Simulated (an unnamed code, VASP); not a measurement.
**Two plane-wave programs on C**

Contents of POSCAR:

```
C
1.0
    2.5098396852      0.0000000000      0.0000000000
   -1.2549198426      2.1735849268      0.0000000000
    0.0000000000      0.0000000000      8.2803246248
C
8
Direct
    0.0635854342     -0.0135586454      0.1101616728
   -0.0669148929     -0.1402105922      0.5549904431
    0.1144054438      0.0805080178      0.3590515686
   -0.0454485965      0.1989001867      0.9479255089
    0.1483821874      0.5024540254      0.1285280821
    0.7218508856      0.3138529557      0.6638628341
    0.3909020880      0.7039927543      0.3962868883
    0.6732374504      0.3540612978      0.8391930022
```

Contents of INCAR.step1:

```
SYSTEM = C
PREC = Accurate ; ENCUT = 520
ISMEAR = 0 ; SIGMA = 0.05
LREAL = .False. ; LASPH = .True.
NELM = 80 ; NBANDS = 26
GGA = PE ; ALGO = Normal
EDIFF = 1E-4 ; LWAVE = .True.
LCHARG = .False.
```

INCAR.step2

```
SYSTEM = C
PREC = Accurate ; ENCUT = 520
EDIFF = 1E-7 ; ISMEAR = 0
SIGMA = 0.05 ; LREAL = .False.
LASPH = .True. ; NELM = 80
ALGO = Normal ; ISIF = 2
LWAVE = .False. ; LCHARG = .True.
METAGGA = R2SCAN ; LMIXTAU = .True.
LELF = .True. ; LVHAR = .True.
NBANDS = 26 ; ISTART = 1
```

Contents of KPOINTS:

```
regular mesh
0
Gamma
  12 12 4
  0 0 0
```

Input for the unnamed code:

```yaml
crystal:
  lattice:
    - [2.5098396852, 0.0, 0.0]
    - [-1.2549198426, 2.1735849268, 0.0]
    - [0.0, 0.0, 8.2803246248]
  atoms:
    - { symbol: C, position: [0.0635854342, -0.0135586454, 0.1101616728] }
    - { symbol: C, position: [-0.0669148929, -0.1402105922, 0.5549904431] }
    - { symbol: C, position: [0.1144054438, 0.0805080178, 0.3590515686] }
    - { symbol: C, position: [-0.0454485965, 0.1989001867, 0.9479255089] }
    - { symbol: C, position: [0.1483821874, 0.5024540254, 0.1285280821] }
    - { symbol: C, position: [0.7218508856, 0.3138529557, 0.6638628341] }
    - { symbol: C, position: [0.390902088, 0.7039927543, 0.3962868883] }
    - { symbol: C, position: [0.6732374504, 0.3540612978, 0.8391930022] }
basis:
  ecutwfc: 500
kpoints:
  mp_grid: { grid: [12, 12, 4] }
hamiltonian:
  xc: r2scan
scf:
  occupations: { method: gaussian, width: 0.05 }
output:
  forces: true
  stress: true
  eigenvalues: true
```

Change from the starting cell: all atoms moved at random (sigma 0.3 Å a component).

Alike in both runs: task single point; functional r2SCAN; k mesh 12 × 12 × 4; occupations gaussian, width 0.05 eV; no spin polarisation.

```csv
,VASP,unnamed code
version,VASP 6.6.1,unnamed code
potentials or method,"VASP PAW PBE potentials, release 64 (C)","scalar-relativistic, plane waves, PAW"
plane-wave cutoff (eV),520,500
valence electrons in the cell,32,32
```

|  | VASP | unnamed code | unnamed code less VASP |
| --- | --- | --- | --- |
| gap on the k mesh at the Fermi level (eV) | none | none | - |
| rms of the force components (eV/Å) | 4.138 | 4.108 | -0.0304 |

VASP's potentials were made for PBE, not for r2SCAN. Atom by atom the forces differ by 0.059 eV/Å (rms over components). A gap of «none» marks a metal or a gap that the smearing closes.

Run times:

- unnamed code: 9.5 s of wall time on 2 threads of an AMD EPYC 9R45 (Zen 5), started by `dft run input.yaml --threads 2 --pin off --max-ram 5120MiB --backend cpu --events-out ev --progress --plain --runs-dir out`.

Each time is that of a single run on a host shared with other jobs, which can slow it. A time includes anything else that the run computed. The unnamed code was a development build. These times show the scale of the cost.
